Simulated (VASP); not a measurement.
# KTaO3 in VASP: a series of runs, part 3 of 3

VASP 6.6.1. Earlier steps stand in the parts before.

## 5. Electric field gradients, LDA (equal xy, yz and zx shear strains of +2 %)

Input file INCAR:

```
SYSTEM = KTaO3
PREC = Accurate ; ENCUT = 520
EDIFF = 1E-8 ; ISMEAR = -1
SIGMA = 0.01 ; LREAL = .False.
LASPH = .True. ; NELM = 120
ALGO = Normal ; ISIF = 2
LWAVE = .False. ; LCHARG = .False.
LEFG = .True. ; NBANDS = 27
GGA_COMPAT = .False.
```

Input file KPOINTS:

```
Automatic mesh
0
Gamma
  5 5 5
  0 0 0
```

Input file POSCAR:

```
KTaO3
1.0
    3.9883000000      0.0398830000      0.0398830000
    0.0398830000      3.9883000000      0.0398830000
    0.0398830000      0.0398830000      3.9883000000
K Ta O
1 1 3
Direct
    0.5000000000      0.5000000000      0.5000000000
    0.0000000000      0.0000000000      0.0000000000
    0.5000000000      0.0000000000      0.0000000000
    0.0000000000      0.5000000000      0.0000000000
    0.0000000000      0.0000000000      0.5000000000
```

Potentials or basis: VASP PAW LDA potentials, release 64 (K_sv, Ta_pv, O).

On the command line:

```bash
$ cat potpaw_LDA.64/K_sv/POTCAR potpaw_LDA.64/Ta_pv/POTCAR potpaw_LDA.64/O/POTCAR > POTCAR
$ mpirun -np 1 vasp_std > vasp.out
```

OUTCAR:

```text
SYSTEM = KTaO3
   PREC = Accurate
   ENCUT = 520
   EDIFF = 1E-8
   ISMEAR = -1
   LREAL = .False.
   LASPH = .True.
   NELM = 120
   ISIF = 2

 ion  position               nearest neighbor table
   1  0.500  0.500  0.500-   3 2.79   4 2.79   3 2.79   5 2.79   4 2.79   5 2.79   3 2.85   3 2.85
                             4 2.85   5 2.85   4 2.85   5 2.85   2 3.43   2 3.43   2 3.43   2 3.43
   2  0.000  0.000  0.000-   3 1.99   4 1.99   5 1.99   5 1.99   4 1.99   3 1.99   1 3.43   1 3.43
                             1 3.43   1 3.43   1 3.43   1 3.43   1 3.52   1 3.52
   3  0.500  0.000  0.000-   2 1.99   2 1.99   1 2.79   1 2.79   1 2.85   1 2.85
   4  0.000  0.500  0.000-   2 1.99   2 1.99   1 2.79   1 2.79   1 2.85   1 2.85
   5  0.000  0.000  0.500-   2 1.99   2 1.99   1 2.79   1 2.79   1 2.85   1 2.85

  LATTYP: Found a trigonal (rhomboedric) cell.
 ALAT       =     3.9886988101
 COS(alpha) =     0.0200959808

  Lattice vectors:

 A1 = (   3.9883000000,   0.0398830000,   0.0398830000)
 A2 = (   0.0398830000,   3.9883000000,   0.0398830000)
 A3 = (   0.0398830000,   0.0398830000,   3.9883000000)

Analysis of symmetry for initial positions (statically):
=====================================================================
 Subroutine PRICEL returns:
 Original cell was already a primitive cell.

 Routine SETGRP: Setting up the symmetry group for a
 trigonal (rhombohedral) supercell.

 Subroutine GETGRP returns: Found 12 space group operations
 (whereof 12 operations were pure point group operations)
 out of a pool of 12 trial point group operations.

The static configuration has the point symmetry D_3d.

Analysis of symmetry for dynamics (positions and initial velocities):
=====================================================================
 Subroutine PRICEL returns:
 Original cell was already a primitive cell.

 Routine SETGRP: Setting up the symmetry group for a
 trigonal (rhombohedral) supercell.

 Subroutine GETGRP returns: Found 12 space group operations
 (whereof 12 operations were pure point group operations)
 out of a pool of 12 trial point group operations.

The dynamic configuration has the point symmetry D_3d.

 Subroutine INISYM returns: Found 12 space group operations
 (whereof 12 operations are pure point group operations),
 and found     1 'primitive' translations

----------------------------------------------------------------------------------------

                                     Primitive cell

  volume of cell :      63.4211

  direct lattice vectors                    reciprocal lattice vectors
     3.988300000  0.039883000  0.039883000     0.250783055 -0.002483001 -0.002483001
     0.039883000  3.988300000  0.039883000    -0.002483001  0.250783055 -0.002483001
     0.039883000  0.039883000  3.988300000    -0.002483001 -0.002483001  0.250783055

  length of vectors
     3.988698810  3.988698810  3.988698810     0.250807638  0.250807638  0.250807638

  position of ions in fractional coordinates (direct lattice)
     0.500000000  0.500000000  0.500000000
     0.000000000  0.000000000  0.000000000
     0.500000000  1.000000000  0.000000000
     1.000000000  0.500000000  0.000000000
     0.000000000  0.000000000  0.500000000

[... 95 lines left out ...]
  Fermi-wavevector in a.u.,A,eV,Ry     =   1.380145  2.608096 25.916377  1.904800
  Thomas-Fermi vector in A             =   2.505049
   LORBIT       =      0    0 simple, 1 ext, 2 COOP (PROOUT), +10 PAW based schemes
   GGA     = CA    functional components
   LHFCALC =     F    Hartree Fock is set to
   AEXX    =    0.0000 exact exchange contribution
   IVDW    =     0    specifies the selected vdW correction
   LEPSILON=     F    determine dielectric tensor
   LRPA    =     F    only Hartree local field effects (RPA)
 non-spin polarized calculation
  energy-cutoff  :      520.00
  volume of cell :       63.42
 maximum number of plane-waves:      1743
 NGX is ok and might be reduce to    30

 number of electron      37.9999973 magnetization

 Free energy of the ion-electron system (eV)
  ---------------------------------------------------
  ext. energy  EPLUGINS =         0.00000000
  ---------------------------------------------------
  free energy    TOTEN  =       -45.01359855 eV

  energy without entropy =      -45.01359855  energy(sigma->0) =      -45.01359855

 E-fermi :   1.7569     XC(G=0): -11.4309

 val. band max:        1.4232562441   @ k =  -0.4000   0.4000   0.4000
 cond. band min:       3.5097850245   @ k =   0.0000   0.0000   0.0000
 fundamental gap:      2.0865287804
 Fermi energy:         1.7568928239

 k-point     1 :       0.0000    0.0000    0.0000
  band No.  band energies     occupation
      1     -32.4006      2.00000
      2     -32.4006      2.00000
      3     -32.3775      2.00000
      4     -25.3487      2.00000
      5     -15.7313      2.00000
      6     -14.9886      2.00000
[... 559 lines left out ...]
     26      12.5119      0.00000
     27      13.1808      0.00000

------------------------ aborting loop because EDIFF is reached ----------------------------------------

  FORCE on cell =-STRESS in cart. coord.  units (eV):
  Direction    XX          YY          ZZ          XY          YZ          ZX
  --------------------------------------------------------------------------------------
  -------------------------------------------------------------------------------------
  Total       -1.7367013     -1.7367013     -1.7367013     -0.7814265     -0.7814265     -0.7814265
  in kB      -43.8734405    -43.8734405    -43.8734405    -19.7407983    -19.7407983    -19.7407983
  external PRESSURE =     -43.8734405 kB  Pullay stress =       0.0000000 kB

 VOLUME and BASIS-vectors are now :
 -----------------------------------------------------------------------------
  energy-cutoff  :      520.00
  volume of cell :       63.42
      direct lattice vectors                 reciprocal lattice vectors
     3.988300000  0.039883000  0.039883000     0.250783055 -0.002483001 -0.002483001
     0.039883000  3.988300000  0.039883000    -0.002483001  0.250783055 -0.002483001
     0.039883000  0.039883000  3.988300000    -0.002483001 -0.002483001  0.250783055

 POSITION                                       TOTAL-FORCE (eV/Angst)
 -----------------------------------------------------------------------------------
      2.03403      2.03403      2.03403        -0.000000      0.000000      0.000000
      0.00000      0.00000      0.00000         0.000000     -0.000000      0.000000
      1.99415      0.01994      0.01994         0.000000     -0.000000     -0.000000
      0.01994      1.99415      0.01994         0.000000     -0.000000      0.000000
      0.01994      0.01994      1.99415        -0.000000      0.000000      0.000000
 -----------------------------------------------------------------------------------
    total drift:                                0.000000     -0.000000      0.000000

  FREE ENERGIE OF THE ION-ELECTRON SYSTEM (eV)
  ---------------------------------------------------
  free  energy   TOTEN  =       -45.0135985518 eV

  energy  without entropy=      -45.0135985518  energy(sigma->0) =      -45.01359855

 Electric field gradients (V/A^2)
---------------------------------------------------------------------
 ion       V_xx      V_yy      V_zz      V_xy      V_xz      V_yz
---------------------------------------------------------------------
   1       0.000     0.000    -0.000     1.914     1.914     1.914
   2       0.000     0.000    -0.000   -23.068   -23.068   -23.068
   3      14.730    -7.365    -7.365     2.558     2.558    -0.903
   4      -7.365    14.730    -7.365     2.558    -0.903     2.558
   5      -7.365    -7.365    14.730    -0.903     2.558     2.558
---------------------------------------------------------------------

 Electric field gradients after diagonalization (V/A^2)
 (convention: |V_zz| > |V_xx| > |V_yy|)
----------------------------------------------------------------------
 ion       V_xx      V_yy      V_zz     asymmetry (V_yy - V_xx)/ V_zz
----------------------------------------------------------------------
   1      -1.914    -1.914     3.829       0.000
   2      23.068    23.068   -46.136       0.000
   3      -8.824    -6.461    15.285       0.155
   4      -8.824    -6.461    15.285       0.155
   5      -8.824    -6.461    15.285       0.155
----------------------------------------------------------------------

           NMR quadrupolar parameters

 Cq : quadrupolar parameter    Cq=e*Q*V_zz/h
 eta: asymmetry parameters     (V_yy - V_xx)/ V_zz
 Q  : nuclear electric quadrupole moment in mb (millibarn)
----------------------------------------------------------------------
 ion       Cq(MHz)       eta       Q (mb)
----------------------------------------------------------------------
   1       0.009       0.000       1.000
   2      -0.112       0.000       1.000
   3       0.037       0.155       1.000
   4       0.037       0.155       1.000
   5       0.037       0.155       1.000
----------------------------------------------------------------------
```

stdout:

```text
POSCAR found type information on POSCAR K TaO
 POSCAR found :  3 types and       5 ions
 scaLAPACK will be used
 LDA part: xc-table for (Slater(with rela. corr.)+CA(PZ))
 , standard interpolation
 POSCAR, INCAR and KPOINTS ok, starting setup
 FFT: planning ... GRIDC
 FFT: planning ... GRID_SOFT
 FFT: planning ... GRID
 WAVECAR not read
 entering main loop
ion   1

ion   2

ion   3
     0.0000293    -0.7180366     0.2498777    -0.2299260    -0.7180366     0.3982435
     0.0000403    -0.7180366     0.2498777    -0.2299260    -0.7180366     0.3982435
     0.0000555    -0.7180366     0.2498777    -0.2299260    -0.7180366     0.3982435
     0.0000765    -0.7180366     0.2498777    -0.2299260    -0.7180366     0.3982436

     0.0000293    -2.2984750     0.7893177     3.1020787    -2.2984750    -5.3729579
     0.0000403    -2.2984746     0.7893175     3.1020778    -2.2984746    -5.3729564
     0.0000555    -2.2984739     0.7893173     3.1020764    -2.2984739    -5.3729539
     0.0000765    -2.2984728     0.7893169     3.1020740    -2.2984728    -5.3729498

ion   4
     0.0000293    -0.7180366    -0.7180366    -0.2299260     0.2498777    -0.3982435
     0.0000403    -0.7180366    -0.7180366    -0.2299260     0.2498777    -0.3982435
     0.0000555    -0.7180366    -0.7180366    -0.2299260     0.2498777    -0.3982435
     0.0000765    -0.7180366    -0.7180366    -0.2299260     0.2498777    -0.3982436

     0.0000293    -2.2984750    -2.2984750     3.1020787     0.7893177     5.3729579
     0.0000403    -2.2984746    -2.2984746     3.1020778     0.7893175     5.3729564
     0.0000555    -2.2984739    -2.2984739     3.1020764     0.7893173     5.3729539
     0.0000765    -2.2984728    -2.2984728     3.1020740     0.7893169     5.3729498

ion   5
```

It took 34 s on 1 thread of Intel Xeon (Emerald Rapids), shared host; peak memory 0.17 GiB.

Results:

- Free energy: -45.0136 eV
- Pressure: -4.4 GPa
- Band gap on the k mesh: 2.09 eV (least direct gap 2.55 eV)
- Largest electric field gradient by atom: K +3.8; Ta -46.1; O +15.3 V/Å²

Stress tensor (GPa, compression positive):
```
-4.39 -1.97 -1.97
-1.97 -4.39 -1.97
-1.97 -1.97 -4.39
```

Levels at points of the mesh, in eV from the valence-band top:
```
           k point  band 16  band 17  band 18  band 19  band 20  band 21  band 22  band 23
(0.00, 0.00, 0.00)    -0.89    -0.60    -0.47    -0.47     2.09     2.09     2.17     6.49
```

Electric field gradients, principal values (V/Å²):
```
atom   least  middle  greatest (by size)
 1 K  -1.914  -1.914               3.829
2 Ta  23.068  23.068             -46.136
 3 O  -6.461  -8.824              15.285
 4 O  -6.461  -8.824              15.285
 5 O  -6.461  -8.824              15.285
```

Caveat: the cell differs from its parent crystal (equal xy, yz and zx shear strains of +2 %); the cell stands under tension; without QUAD_EFG the Cq values of the log hold for a quadrupole moment of 1 mb, not for the nuclei; spin-orbit coupling is left out, which moves the levels of the heavy elements. A k mesh can miss the band edges.

## 6. The runs side by side

| cell | gap on the mesh (eV) | pressure (GPa) |
| --- | --- | --- |
| a = 4.028, b = 4.028, c = 3.988 Å, 5 atoms | 2.08 | -8.2 |
| a = 4.068, b = 4.068, c = 3.988 Å, 5 atoms | 2.02 | -11.4 |
| a = 3.988, b = 3.988, c = 4.108 Å, 5 atoms | 2.04 | -9.6 |
| a = 3.989 Å, angles 88.8°, 5 atoms | 2.09 | -4.4 |

Alike in all rows: task electric field gradients; level LDA; potentials or basis VASP PAW LDA potentials, release 64 (K_sv, Ta_pv, O); no spin polarisation; k mesh 5 × 5 × 5; cutoff (eV) 520; smearing fermi-dirac 0.01 eV.

Caveats: spin-orbit coupling is left out, which moves the levels of the heavy elements; the cell stands under tension (at least some runs); the stress differs along the axes, from -14 to -7 GPa (at least some runs); the stress differs along the axes, from -16 to -6 GPa (at least some runs).

Absolute energies hang on the potentials; compare differences alone.
